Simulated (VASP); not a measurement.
# H22CO11 in VASP: further runs

Runs on H22CO11. Level: PBE+D3(BJ). Tasks: single point.

All numbers are computed with VASP 6.6.1; they aren't measurements. Logs are shortened: lines on timing, memory, paths and dates and some standing lists are left out, and cuts for length are marked.

### 1 The cell of the first run

The cell holds a disordered packing, 34 atoms: a = 7.120 Å, b = 7.120 Å, c = 7.120 Å, α = 90.00°, β = 90.00°, γ = 90.00°.

### 2 Single point, PBE+D3(BJ)

File INCAR:

```
  PREC = Accurate
  ENCUT = 520
  EDIFF = 1E-6
  ISMEAR = -1
  SIGMA = 0.02
  LREAL = Auto
  LASPH = T
  NELM = 120
  ALGO = Normal
  ISIF = 2
  LWAVE = F
  LCHARG = F
  GGA = PE
  IVDW = 12
  NBANDS = 69
  GGA_COMPAT = F
```

File KPOINTS:

```
Automatic mesh
0
Gamma
  1 1 1
```

File POSCAR:

```
H22CO11
1.0
    7.1203670000      0.0000000000      0.0000000000
    0.0000000000      7.1203670000      0.0000000000
    0.0000000000      0.0000000000      7.1203670000
O H C
11 22 1
Direct
    0.3825364620      0.2056916448      0.5056059610
    0.1080983607      0.4944267620      0.2808563098
    0.5402249631      1.0390335217      0.9947801848
    0.9250787214      0.6678307452      0.9853424690
    0.6628029145      0.4400475425      0.2238367770
    0.3487320246      0.3636610304      0.9312160455
    0.2861650249      0.8675957293      0.3686186400
    0.7801423719      0.9050516638      0.6922957763
    0.7491186901      0.9552737942      0.2998721836
    0.2936927268      0.7362682289      0.7876700737
    0.0479890994      0.1977566606      0.6808076044
    0.4081531191      0.2512791827      0.6343352808
    0.3139866246      0.0972983555      0.5206473206
    0.0003089728      0.4490920201      0.2039501616
    0.1894846150      0.3853172175      0.3208823365
    0.5062098625      1.1727906722      0.9996254407
    0.6496715689      1.0412525085      0.9185762475
    0.8908670017      0.7583176541      0.8916253895
    1.0673747575      0.7083764081      0.9833481898
    0.6004746665      0.3175819449      0.2544812648
    0.6672549322      0.5093698120      0.3527346273
    0.3432126462      0.4879664208      0.8943359240
    0.2208032255      0.3178066524      0.9630121593
    0.3739694878      0.7750302758      0.3169218665
    0.1766481980      0.7941023265      0.3302498312
    0.8764295436      1.0167453447      0.6862988944
    0.7477283123      0.8736487880      0.5712626891
    0.6523118822      1.0119141331      0.2243423689
    0.8074583796      0.8600118505      0.2106211660
    0.3549817025      0.8508409749      0.8300836179
    0.2639751575      0.7940321054      0.6638000541
    0.0126959748      0.4830509439      0.7447368935
   -0.2098206455      0.3420610202      0.6586177370
   -0.0547865019      0.3461057555      0.6913126809
```

Potentials or basis: VASP PAW PBE potentials, release 64 (O, H, C).

Run with:

```bash
$ cat potpaw_PBE.64/O/POTCAR potpaw_PBE.64/H/POTCAR potpaw_PBE.64/C/POTCAR > POTCAR
$ mpirun -np 1 vasp_gam > vasp.out
```

OUTCAR:

```text
PREC = Accurate
   ENCUT = 520
   EDIFF = 1E-6
   ISMEAR = -1
   LREAL = Auto
   LASPH = T
   NELM = 120
   ISIF = 2
   GGA = PE
   IVDW = 12
 IVDW          = 12

 ion  position               nearest neighbor table
   1  0.383  0.206  0.506-  13 0.92  12 0.99
   2  0.108  0.494  0.281-  14 1.00  15 1.01
   3  0.540  0.039  0.995-  17 0.95  16 0.98
   4  0.925  0.668  0.985-  18 0.96  19 1.05
   5  0.663  0.440  0.224-  20 1.00  21 1.04
   6  0.349  0.364  0.931-  22 0.92  23 0.99
   7  0.286  0.868  0.369-  25 0.98  24 0.98
   8  0.780  0.905  0.692-  27 0.92  26 1.05
   9  0.749  0.955  0.300-  28 0.96  29 1.02
  10  0.294  0.736  0.788-  30 0.97  31 1.00
  11  0.048  0.198  0.681-  34 1.29
  12  0.408  0.251  0.634-   1 0.99
  13  0.314  0.097  0.521-   1 0.92
  14  0.000  0.449  0.204-   2 1.00
  15  0.189  0.385  0.321-   2 1.01
  16  0.506  0.173  1.000-   3 0.98
[... 15 lines left out ...]
  32  0.013  0.483  0.745-  34 1.15
  33  0.790  0.342  0.659-  34 1.13
  34  0.945  0.346  0.691-  33 1.13  32 1.15  11 1.29

  LATTYP: Found a simple cubic cell.
 ALAT       =     7.1203670000

  Lattice vectors:

 A1 = (   7.1203670000,   0.0000000000,   0.0000000000)
 A2 = (   0.0000000000,   7.1203670000,   0.0000000000)
 A3 = (   0.0000000000,   0.0000000000,   7.1203670000)

Analysis of symmetry for initial positions (statically):
=====================================================================
 Subroutine PRICEL returns:
 Original cell was already a primitive cell.

 Routine SETGRP: Setting up the symmetry group for a
 simple cubic supercell.

 Subroutine GETGRP returns: Found  1 space group operations
 (whereof  1 operations were pure point group operations)
 out of a pool of 48 trial point group operations.

The static configuration has the point symmetry C_1 .

Analysis of symmetry for dynamics (positions and initial velocities):
=====================================================================
 Subroutine PRICEL returns:
 Original cell was already a primitive cell.

 Routine SETGRP: Setting up the symmetry group for a
 simple cubic supercell.

 Subroutine GETGRP returns: Found  1 space group operations
 (whereof  1 operations were pure point group operations)
 out of a pool of 48 trial point group operations.

The dynamic configuration has the point symmetry C_1 .

 Subroutine INISYM returns: Found  1 space group operations
 (whereof  1 operations are pure point group operations),
 and found     1 'primitive' translations

----------------------------------------------------------------------------------------

                                     Primitive cell

  volume of cell :     360.9999

  direct lattice vectors                    reciprocal lattice vectors
     7.120367000  0.000000000  0.000000000     0.140442199  0.000000000  0.000000000
     0.000000000  7.120367000  0.000000000     0.000000000  0.140442199  0.000000000
     0.000000000  0.000000000  7.120367000     0.000000000  0.000000000  0.140442199

  length of vectors
     7.120367000  7.120367000  7.120367000     0.140442199  0.140442199  0.140442199

  position of ions in fractional coordinates (direct lattice)
     0.382536462  0.205691645  0.505605961
     0.108098361  0.494426762  0.280856310
     0.540224963  0.039033522  0.994780185
     0.925078721  0.667830745  0.985342469
     0.662802914  0.440047542  0.223836777
     0.348732025  0.363661030  0.931216046
[... 26 lines left out ...]
     0.790179354  0.342061020  0.658617737
     0.945213498  0.346105755  0.691312681

  ion indices of the primitive-cell ions
   primitive index   ion index
                 1           1
                 2           2
                 3           3
                 4           4
                 5           5
                 6           6
[... 26 lines left out ...]
                33          33
                34          34

----------------------------------------------------------------------------------------

 KPOINTS: Automatic mesh

Automatic generation of k-mesh.
[... 45 lines left out ...]
   TEBEG  =    0.0;   TEEND  =   0.0 temperature during run
   PSTRESS=    0.0 pullay stress
   NELECT =      92.0000    total number of electrons
   NUPDOWN=      -1.0000    fix difference up-down
   EMIN   =  10.00;   EMAX   =-10.00  energy-range for DOS
   EFERMI =   0.00;   METHOD = LEGACY
   ISMEAR =    -1;   SIGMA  =   0.02  broadening in eV -4-tet -1-fermi 0-gaus
   EFERMI_NEDOS =   21; number of points for ismear=-14 and -15
   IALGO  =     38    algorithm
   IMIX   =      4    mixing-type and parameters
     AMIX     =   0.40;   BMIX     =  1.00
     AMIX_MAG =   1.60;   BMIX_MAG =  1.00
  volume/ion in A,a.u.               =      10.62        71.65
  Fermi-wavevector in a.u.,A,eV,Ry     =   1.037931  1.961405 14.657561  1.077300
  Thomas-Fermi vector in A             =   2.172391
   LORBIT       =      0    0 simple, 1 ext, 2 COOP (PROOUT), +10 PAW based schemes
   GGA     = PE    functional components
   LHFCALC =     F    Hartree Fock is set to
   AEXX    =    0.0000 exact exchange contribution
   IVDW    =    12    specifies the selected vdW correction
   LEPSILON=     F    determine dielectric tensor
   LRPA    =     F    only Hartree local field effects (RPA)
 non-spin polarized calculation
  energy-cutoff  :      520.00
  volume of cell :      361.00
 maximum number of plane-waves:      4886
 NGX is ok and might be reduce to    54

 number of electron      92.0000008 magnetization

 Free energy of the ion-electron system (eV)
  ---------------------------------------------------
  ext. energy  EPLUGINS =         0.00000000
  ---------------------------------------------------
  free energy    TOTEN  =      -166.21428996 eV

  energy without entropy =     -166.21428996  energy(sigma->0) =     -166.21428996

 E-fermi :  -2.9576     XC(G=0):  -6.7465

 val. band max:       -3.4527759345   @ k =   0.0000   0.0000   0.0000
 cond. band min:      -0.3202153412   @ k =   0.0000   0.0000   0.0000
 fundamental gap:      3.1325605933
 Fermi energy:        -2.9576089030

 k-point     1 :       0.0000    0.0000    0.0000
  band No.  band energies     occupation
      1     -23.2986      2.00000
      2     -22.6799      2.00000
      3     -22.4900      2.00000
      4     -22.3908      2.00000
      5     -22.3096      2.00000
      6     -21.9488      2.00000
[... 50 lines left out ...]
     57       5.4854      0.00000
     58       5.7366      0.00000
 [bands above 58 left out]

------------------------ aborting loop because EDIFF is reached ----------------------------------------

 Edisp (eV)   -1.15074

 E8    (eV) :    -0.2396

  FORCE on cell =-STRESS in cart. coord.  units (eV):
  Direction    XX          YY          ZZ          XY          YZ          ZX
  --------------------------------------------------------------------------------------
  -------------------------------------------------------------------------------------
  Total      -3.82850    -5.20215    -0.18413     0.05212    -3.05025     1.46746
  in kB     -16.99153   -23.08800    -0.81720     0.23130   -13.53751     6.51284
  external pressure =      -13.63 kB  Pullay stress =        0.00 kB

 VOLUME and BASIS-vectors are now :
 -----------------------------------------------------------------------------
  energy-cutoff  :      520.00
  volume of cell :      361.00
      direct lattice vectors                 reciprocal lattice vectors
     7.120367000  0.000000000  0.000000000     0.140442199  0.000000000  0.000000000
     0.000000000  7.120367000  0.000000000     0.000000000  0.140442199  0.000000000
     0.000000000  0.000000000  7.120367000     0.000000000  0.000000000  0.140442199

 POSITION                                       TOTAL-FORCE (eV/Angst)
 -----------------------------------------------------------------------------------
      2.72380      1.46460      3.60010         2.292652      3.372618      0.146535
      0.76970      3.52050      1.99980         0.226597     -1.021584      0.082796
      3.84660      0.27793      7.08320        -1.057786      0.385511      0.856566
      6.58690      4.75520      7.01600         3.317699      0.792259      0.846415
      4.71940      3.13330      1.59380        -0.265409      0.230768      2.458662
      2.48310      2.58940      6.63060        -0.432853     -3.640217      0.962900
[... 26 lines left out ...]
      5.62637      2.43560      4.68960         0.611752     -0.038489      0.054920
      6.73027      2.46440      4.92240         2.465816     -1.728987      0.183782
 -----------------------------------------------------------------------------------
    total drift:                                0.008413     -0.004054     -0.002425

  FREE ENERGIE OF THE ION-ELECTRON SYSTEM (eV)
  ---------------------------------------------------
  free  energy   TOTEN  =      -167.3650251231 eV

  energy  without entropy=     -167.3650251230  energy(sigma->0) =     -167.36502512
```

Run time: 71 s. Hardware: 1 thread of Intel Xeon 8259CL, shared host; peak memory 0.35 GiB.

Results:

| Property | Result |
| --- | --- |
| Free energy | -167.3650 eV |
| Pressure | -1.4 GPa |
| Largest force | 5.121 eV/Å |
| Band gap on the k mesh | 3.13 eV |
| Dispersion energy per atom | -0.034 eV |

Forces on the atoms (eV/Å):
```
O    2.293  3.373  0.147
O    0.227 -1.022  0.083
O   -1.058  0.386  0.857
O    3.318  0.792  0.846
O   -0.265  0.231  2.459
O   -0.433 -3.640  0.963
O   -0.249 -1.149 -0.355
O    2.336  2.302  3.934
O    1.655 -1.746 -0.118
O   -0.261  1.098 -0.966
O   -2.905  2.668  0.536
H   -0.401 -0.132 -0.560
H   -1.576 -2.733  0.064
H    0.627  0.201  0.698
H   -0.923  0.908 -0.322
H   -0.561  0.124 -0.194
H    1.088 -0.560 -1.162
H   -1.327  0.636 -1.310
H   -2.125 -1.152  0.265
H    0.406  1.175  0.113
H   -0.117 -1.378 -2.340
H   -0.320  3.066 -0.760
H    1.021  0.641 -0.400
H    0.718  0.544  0.248
H   -0.705  0.225  0.282
H   -1.174 -1.759 -0.538
H   -0.726 -0.282 -3.387
H   -0.708  0.070 -0.673
H   -0.662  1.005  0.893
H    0.788  0.071  1.275
H   -0.278 -1.174 -0.169
H   -0.779 -1.019 -0.648
H    0.612 -0.038  0.055
C    2.466 -1.729  0.184
```

Caveat: the k points lie up to 0.88 Å⁻¹ apart.

(Part 1 of 2 ends here.)
